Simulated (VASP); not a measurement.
# ZnS (F-43m) in VASP: notebook

ZnS is run at these levels: r2SCAN; tasks: single point.

Program: VASP 6.6.1. These are calculated values, not measurements. Logs are shortened: lines on timing, memory, paths and dates and some standing lists are left out, and cuts for length are marked.

## Step 1: The cell of the first run

The structure is cubic, space group F-43m (No. 216). The conventional cell has a = 5.256 Å, b = 5.256 Å, c = 5.256 Å, α = 90.00°, β = 90.00°, γ = 90.00°. Within 3.0 Å of Zn (site symmetry -43m) lie 4 S at 2.28 Å. Within 3.0 Å of S (site symmetry -43m) lie 4 Zn at 2.28 Å.

## Step 2: Single point, r2SCAN

Input file POSCAR:

```
ZnS
1.0
    0.0000000000      2.6277620009      2.6277620009
    2.6277620009      0.0000000000      2.6277620009
    2.6277620009      2.6277620009      0.0000000000
Zn S
1 1
Direct
    0.7500000000      0.7500000000      0.7500000000
    0.0000000000      0.0000000000      0.0000000000
```

Input file INCAR.step1:

```
PREC = Accurate
ENCUT = 520
ISMEAR = 0
SIGMA = 0.01
LREAL = F
LASPH = T
NELM = 60
NBANDS = 16
GGA = PE
ALGO = Normal
EDIFF = 1E-4
LWAVE = T
LCHARG = F
```

Input file INCAR.step2:

```
PREC = Accurate
ENCUT = 520
EDIFF = 1E-6
ISMEAR = 0
SIGMA = 0.01
LREAL = F
LASPH = T
NELM = 60
ALGO = Normal
ISIF = 2
LWAVE = F
LCHARG = T
METAGGA = R2SCAN
LMIXTAU = T
LELF = T
LVHAR = T
NBANDS = 16
ISTART = 1
```

Input file KPOINTS:

```
regular mesh
0
Gamma
  8 8 8
```

Potentials or basis: VASP PAW PBE potentials, release 64 (Zn, S).

The run is started by

```bash
cat potpaw_PBE.64/Zn/POTCAR potpaw_PBE.64/S/POTCAR > POTCAR
cp INCAR.step1 INCAR
mpirun -np 1 vasp_std > vasp.out
cp INCAR.step2 INCAR
mpirun -np 1 vasp_std > vasp.out
```

OUTCAR:

```text
PREC = Accurate
   ENCUT = 520
   EDIFF = 1E-6
   ISMEAR = 0
   LREAL = F
   LASPH = T
   NELM = 60
   ISIF = 2
   METAGGA = R2SCAN
   ISTART = 1

 ion  position               nearest neighbor table
   1  0.750  0.750  0.750-   2 2.28   2 2.28   2 2.28   2 2.28
   2  0.000  0.000  0.000-   1 2.28   1 2.28   1 2.28   1 2.28

  LATTYP: Found a face centered cubic cell.
 ALAT       =     5.2555240018

  Lattice vectors:

 A1 = (   0.0000000000,   2.6277620009,   2.6277620009)
 A2 = (   2.6277620009,   0.0000000000,   2.6277620009)
 A3 = (   2.6277620009,   2.6277620009,   0.0000000000)

Analysis of symmetry for initial positions (statically):
=====================================================================
 Subroutine PRICEL returns:
 Original cell was already a primitive cell.

 Routine SETGRP: Setting up the symmetry group for a
 face centered cubic supercell.

 Subroutine GETGRP returns: Found 24 space group operations
 (whereof 24 operations were pure point group operations)
 out of a pool of 48 trial point group operations.

The static configuration has the point symmetry T_d .

Analysis of symmetry for dynamics (positions and initial velocities):
=====================================================================
 Subroutine PRICEL returns:
 Original cell was already a primitive cell.

 Routine SETGRP: Setting up the symmetry group for a
 face centered cubic supercell.

 Subroutine GETGRP returns: Found 24 space group operations
 (whereof 24 operations were pure point group operations)
 out of a pool of 48 trial point group operations.

The dynamic configuration has the point symmetry T_d .

 Subroutine INISYM returns: Found 24 space group operations
 (whereof 24 operations are pure point group operations),
 and found     1 'primitive' translations

----------------------------------------------------------------------------------------

                                     Primitive cell

  volume of cell :      36.2901

  direct lattice vectors                    reciprocal lattice vectors
     0.000000000  2.627762001  2.627762001    -0.190275984  0.190275984  0.190275984
     2.627762001  0.000000000  2.627762001     0.190275984 -0.190275984  0.190275984
     2.627762001  2.627762001  0.000000000     0.190275984  0.190275984 -0.190275984

  length of vectors
     3.716216660  3.716216660  3.716216660     0.329567671  0.329567671  0.329567671

  position of ions in fractional coordinates (direct lattice)
     0.750000000  0.750000000  0.750000000
     0.000000000  0.000000000  0.000000000

  ion indices of the primitive-cell ions
   primitive index   ion index
                 1           1
                 2           2

----------------------------------------------------------------------------------------

 KPOINTS: regular mesh

Automatic generation of k-mesh.
 Grid dimensions read from file:
 generate k-points for:    8    8    8

 Generating k-lattice:

  Cartesian coordinates                     Fractional coordinates (reciprocal lattice)
    -0.023784498  0.023784498  0.023784498     0.125000000  0.000000000  0.000000000
     0.023784498 -0.023784498  0.023784498     0.000000000  0.125000000  0.000000000
     0.023784498  0.023784498 -0.023784498     0.000000000  0.000000000  0.125000000

  Length of vectors
     0.041195959  0.041195959  0.041195959

  Shift w.r.t. Gamma in fractional coordinates (k-lattice)
     0.000000000  0.000000000  0.000000000

 Subroutine IBZKPT returns following result:
 ===========================================

 Found     29 irreducible k-points:

 Following reciprocal coordinates:
            Coordinates               Weight
  0.000000  0.000000  0.000000      1.000000
  0.125000  0.000000  0.000000      8.000000
  0.250000  0.000000  0.000000      8.000000
  0.375000  0.000000  0.000000      8.000000
  0.500000  0.000000  0.000000      4.000000
  0.125000  0.125000  0.000000      6.000000
[... 16 lines left out ...]
  0.500000  0.250000  0.125000     48.000000
 -0.375000  0.250000  0.125000     24.000000
 [... further k-points ...]
   k-points           NKPTS =     29   k-points in BZ     NKDIM =     29   number of bands    NBANDS=     16
   number of dos      NEDOS =    301   number of ions     NIONS =      2
   total plane-waves  NPLWV =  21952
   dimension x,y,z NGX =    28 NGY =   28 NGZ =   28
   dimension x,y,z NGXF=    56 NGYF=   56 NGZF=   56
   ions per type =               1   1
   NGX,Y,Z   is equivalent  to a cutoff of  12.53, 12.53, 12.53 a.u.
   NGXF,Y,Z  is equivalent  to a cutoff of  25.05, 25.05, 25.05 a.u.
 SYSTEM =  unknown system
   PREC   = accura    normal or accurate (medium, high low for compatibility)
   ISTART =      1    job   : 0-new  1-cont  2-samecut
   ICHARG =      0    charge: 1-file 2-atom 10-const
   ISPIN  =      1    spin polarized calculation?
   LNONCOLLINEAR =      F non collinear calculations
   LSORBIT =      F    spin-orbit coupling
   LASPH  =      T    aspherical Exc in radial PAW
   ENCUT  =  520.0 eV  38.22 Ry    6.18 a.u.   6.91  6.91  6.91*2*pi/ulx,y,z
   NELM   =     60;   NELMIN=  2; NELMDL=  0     # of ELM steps
   EDIFF  = 0.1E-05   stopping-criterion for ELM
   LREAL  =      F    real-space projection
   EDIFFG = 0.1E-04   stopping-criterion for IOM
   NSW    =      0    number of steps for IOM
   IBRION =     -1    ionic relax: 0-MD 1-quasi-New 2-CG
   NFREE  =      0    steps in history (QN), initial steepest desc. (CG)
   ISIF   =      2    stress and relaxation
   ISYM   =      2    0-nonsym 1-usesym 2-fastsym
   POTIM  = 0.5000    time-step for ionic-motion
   TEBEG  =    0.0;   TEEND  =   0.0 temperature during run
   PSTRESS=    0.0 pullay stress
   NELECT =      18.0000    total number of electrons
   NUPDOWN=      -1.0000    fix difference up-down
   EMIN   =  10.00;   EMAX   =-10.00  energy-range for DOS
   EFERMI =   0.00;   METHOD = LEGACY
   ISMEAR =     0;   SIGMA  =   0.01  broadening in eV -4-tet -1-fermi 0-gaus
   EFERMI_NEDOS =   21; number of points for ismear=-14 and -15
   IALGO  =     38    algorithm
   IMIX   =      4    mixing-type and parameters
     AMIX     =   0.40;   BMIX     =  1.00
     AMIX_MAG =   1.60;   BMIX_MAG =  1.00
  volume/ion in A,a.u.               =      18.15       122.45
  Fermi-wavevector in a.u.,A,eV,Ry     =   1.295894  2.448885 22.848842  1.679342
  Thomas-Fermi vector in A             =   2.427385
   LORBIT       =      0    0 simple, 1 ext, 2 COOP (PROOUT), +10 PAW based schemes
   METAGGA = R2SCAN    functional components
   LHFCALC =     F    Hartree Fock is set to
   AEXX    =    0.0000 exact exchange contribution
   IVDW    =     0    specifies the selected vdW correction
   LEPSILON=     F    determine dielectric tensor
   LRPA    =     F    only Hartree local field effects (RPA)
 non-spin polarized calculation
 Gauss-broadening in eV      SIGMA  =   0.01
  energy-cutoff  :      520.00
  volume of cell :       36.29
 maximum number of plane-waves:       992
   NGX = 13   NGY = 13   NGZ = 13

 number of electron      17.9999997 magnetization

 Free energy of the ion-electron system (eV)
  ---------------------------------------------------
  ext. energy  EPLUGINS =         0.00000000
  ---------------------------------------------------
  free energy    TOTEN  =       -18.80877915 eV

  energy without entropy =      -18.80877915  energy(sigma->0) =      -18.80877915

 E-fermi :   2.7458     XC(G=0): -10.7149

 val. band max:        2.6586047219   @ k =   0.0000   0.0000   0.0000
 cond. band min:       5.7329533408   @ k =   0.0000   0.0000   0.0000
 fundamental gap:      3.0743486189
 Fermi energy:         2.7457729661

 k-point     1 :       0.0000    0.0000    0.0000
  band No.  band energies     occupation
      1     -11.6589      2.00000
      2      -4.2198      2.00000
      3      -4.2198      2.00000
      4      -4.2198      2.00000
      5      -3.5601      2.00000
      6      -3.5601      2.00000
[... 8 lines left out ...]
     15      15.0476      0.00000
     16      15.7214      0.00000

 k-point     2 :       0.1250    0.0000    0.0000
  band No.  band energies     occupation
      1     -11.5213      2.00000
      2      -4.2240      2.00000
      3      -4.1935      2.00000
      4      -4.1935      2.00000
      5      -3.5623      2.00000
      6      -3.5623      2.00000
[... 8 lines left out ...]
     15      14.4043      0.00000
     16      16.4683      0.00000

 k-point     3 :       0.2500    0.0000    0.0000
  band No.  band energies     occupation
      1     -11.1592      2.00000
      2      -4.1879      2.00000
      3      -4.1352      2.00000
      4      -4.1352      2.00000
      5      -3.5586      2.00000
      6      -3.5586      2.00000
[... 8 lines left out ...]
     15      14.2193      0.00000
     16      15.7355      0.00000

 k-point     4 :       0.3750    0.0000    0.0000
  band No.  band energies     occupation
      1     -10.7425      2.00000
      2      -4.0880      2.00000
      3      -4.0879      2.00000
      4      -3.9677      2.00000
      5      -3.5380      2.00000
      6      -3.5379      2.00000
[... 8 lines left out ...]
     15      15.5016      0.00000
     16      15.5017      0.00000

 k-point     5 :       0.5000    0.0000    0.0000
  band No.  band energies     occupation
      1     -10.5485      2.00000
      2      -4.0727      2.00000
      3      -4.0726      2.00000
      4      -3.5232      2.00000
      5      -3.5231      2.00000
      6      -3.4073      2.00000
[... 8 lines left out ...]
     15      16.9306      0.00000
     16      16.9306      0.00000

 k-point     6 :       0.1250    0.1250    0.0000
  band No.  band energies     occupation
      1     -11.4753      2.00000
      2      -4.2497      2.00000
      3      -4.1718      2.00000
      4      -4.1718      2.00000
      5      -3.5815      2.00000
      6      -3.5458      2.00000
[... 8 lines left out ...]
     15      15.2631      0.00000
     16      17.1232      0.00000

 k-point     7 :       0.2500    0.1250    0.0000
  band No.  band energies     occupation
      1     -11.1869      2.00000
      2      -4.2499      2.00000
      3      -4.1122      2.00000
      4      -4.1108      2.00000
      5      -3.5922      2.00000
      6      -3.5329      2.00000
[... 8 lines left out ...]
     15      15.2594      0.00000
     16      17.3654      0.00000

 k-point     8 :       0.3750    0.1250    0.0000
  band No.  band energies     occupation
      1     -10.7816      2.00000
      2      -4.1516      2.00000
      3      -4.0547      2.00000
      4      -4.0162      2.00000
      5      -3.5633      2.00000
      6      -3.5184      2.00000
[... 8 lines left out ...]
     15      16.1561      0.00000
     16      16.7056      0.00000

 k-point     9 :       0.5000    0.1250    0.0000
  band No.  band energies     occupation
      1     -10.5009      2.00000
      2      -4.0803      2.00000
      3      -4.0336      2.00000
      4      -3.6934      2.00000
      5      -3.5191      2.00000
      6      -3.4129      2.00000
[... 8 lines left out ...]
     15      16.9544      0.00000
     16      17.3508      0.00000
[... 172 lines left out ...]
 k-point    19 :       0.5000    0.3750    0.0000
  band No.  band energies     occupation
      1     -10.2353      2.00000
      2      -4.2548      2.00000
      3      -3.8279      2.00000
      4      -3.8007      2.00000
      5      -3.4799      2.00000
      6      -3.3483      2.00000
[... 8 lines left out ...]
     15      17.2302      0.00000
     16      18.7080      0.00000

 k-point    20 :      -0.3750    0.3750    0.0000
  band No.  band energies     occupation
      1     -10.2000      2.00000
      2      -4.1466      2.00000
      3      -3.8626      2.00000
      4      -3.7076      2.00000
      5      -3.5160      2.00000
      6      -3.1462      2.00000
[... 8 lines left out ...]
     15      15.9177      0.00000
     16      19.9457      0.00000

 k-point    21 :       0.5000    0.5000    0.0000
  band No.  band energies     occupation
      1     -10.1714      2.00000
      2      -4.3097      2.00000
      3      -3.7842      2.00000
      4      -3.7842      2.00000
      5      -3.4626      2.00000
      6      -3.3150      2.00000
[... 8 lines left out ...]
     15      17.1251      0.00000
     16      18.1944      0.00000

 k-point    22 :       0.3750    0.2500    0.1250
  band No.  band energies     occupation
      1     -10.8735      2.00000
      2      -4.2198      2.00000
      3      -4.0559      2.00000
      4      -4.0276      2.00000
      5      -3.5919      2.00000
      6      -3.5124      2.00000
[... 8 lines left out ...]
     15      16.3279      0.00000
     16      18.8922      0.00000

 k-point    23 :       0.5000    0.2500    0.1250
  band No.  band energies     occupation
      1     -10.5233      2.00000
      2      -4.0986      2.00000
      3      -4.0174      2.00000
      4      -3.8683      2.00000
      5      -3.5428      2.00000
      6      -3.4866      2.00000
[... 8 lines left out ...]
     15      17.5921      0.00000
     16      18.0852      0.00000

 k-point    24 :      -0.3750    0.2500    0.1250
  band No.  band energies     occupation
      1     -10.3648      2.00000
      2      -4.0675      2.00000
      3      -3.9884      2.00000
      4      -3.6566      2.00000
      5      -3.5492      2.00000
      6      -3.2552      2.00000
[... 8 lines left out ...]
     15      17.1242      0.00000
     16      18.1031      0.00000

 [... further k-points ...]

------------------------ aborting loop because EDIFF is reached ----------------------------------------

  FORCE on cell =-STRESS in cart. coord.  units (eV):
  Direction    XX          YY          ZZ          XY          YZ          ZX
  --------------------------------------------------------------------------------------
  -------------------------------------------------------------------------------------
  Total        1.5867341      1.5867341      1.5867341      0.0000000      0.0000000      0.0000000
  in kB       70.0529854     70.0529854     70.0529854      0.0000000      0.0000000      0.0000000
  external PRESSURE =      70.0529854 kB  Pullay stress =       0.0000000 kB

 VOLUME and BASIS-vectors are now :
 -----------------------------------------------------------------------------
  energy-cutoff  :      520.00
  volume of cell :       36.29
      direct lattice vectors                 reciprocal lattice vectors
     0.000000000  2.627762001  2.627762001    -0.190275984  0.190275984  0.190275984
     2.627762001  0.000000000  2.627762001     0.190275984 -0.190275984  0.190275984
     2.627762001  2.627762001  0.000000000     0.190275984  0.190275984 -0.190275984

 POSITION                                       TOTAL-FORCE (eV/Angst)
 -----------------------------------------------------------------------------------
      3.94164      3.94164      3.94164        -0.000000     -0.000000     -0.000000
      0.00000      0.00000      0.00000         0.000000      0.000000      0.000000
 -----------------------------------------------------------------------------------
    total drift:                                0.000026      0.000026      0.000026

  FREE ENERGIE OF THE ION-ELECTRON SYSTEM (eV)
  ---------------------------------------------------
  free  energy   TOTEN  =       -18.8087791510 eV

  energy  without entropy=      -18.8087791510  energy(sigma->0) =      -18.80877915
```

Run time: 67 s. Hardware: 1 thread of Intel Xeon Platinum 8259CL at 2.50GHz (Skylake/Cascade Lake), shared host; peak memory 0.17 GiB.

Results:

* Free energy: -18.8088 eV
* Pressure: 7.0 GPa
* Band gap on the k mesh: 3.07 eV

Caveat: the cell stands under pressure; the PAW data sets were made with another functional, which shifts forces and pressure a little. A k mesh can miss the band edges.

[end of part 1 of 2]
